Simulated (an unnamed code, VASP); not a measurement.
## One calculation of Si2W, two programs

```
Si W
1.0
    -1.55019    1.55019    4.26752
     1.55019   -1.55019    4.26752
     1.55019    1.55019   -4.26752
Si W
2 1
Direct
  0.32398 0.32398 0.00000
  0.67602 0.67602 0.00000
  0.00000 0.00000 0.00000
```

Alike in both runs: task single point; functional PBE; k mesh 18 × 18 × 18; occupations gaussian, width 0.15 eV; no spin polarisation.

|  | VASP | unnamed code |
| --- | --- | --- |
| version | VASP 6.6.1 | unnamed code |
| potentials or method | VASP PAW PBE potentials, release 64 (Si, W_sv) | scalar-relativistic, plane waves, PAW |
| plane-wave cutoff (eV) | 520 | 420 |
| valence electrons in the cell | 22 | 22 |

VASP gave:

```
gap on the k mesh at the Fermi level (eV)                     : none
pressure (GPa)                                                : -0.6
traceless stress, the component that is largest in VASP (GPa) : -26.08
rms of the force components (eV/Å)                            : 0.566
```

Q: Estimate the unnamed code's values.

A: gap on the k mesh at the Fermi level (eV): none; pressure (GPa): -0.6; traceless stress, the component that is largest in VASP (GPa): -26.05; rms of the force components (eV/Å): 0.570.

Atom by atom the forces differ by 0.004 eV/Å (rms over components). A gap of «none» marks a metal or a gap that the smearing closes. The functional is the same, so the differences come from potentials, cutoffs and numerics.

Neither program's run includes spin-orbit coupling.

Run times:

|  | VASP | unnamed code |
| --- | --- | --- |
| wall time | not given | 13 s |
| run on | 1 core | 2 threads |
| processor | Intel Xeon 6975P-C (Granite Rapids) | Arm Neoverse N1 |
| launch command | `mpirun -np 1 vasp_std > vasp.out` | `dft run input.yaml --threads 2 --pin off --max-ram 4096MiB --backend cpu --events-out ev --progress --plain --runs-dir out` |

Each time is that of a single run on a host shared with other jobs, which can slow it. A run may also have computed things that aren't shown. The unnamed code was a development build. These times show the scale of the cost.
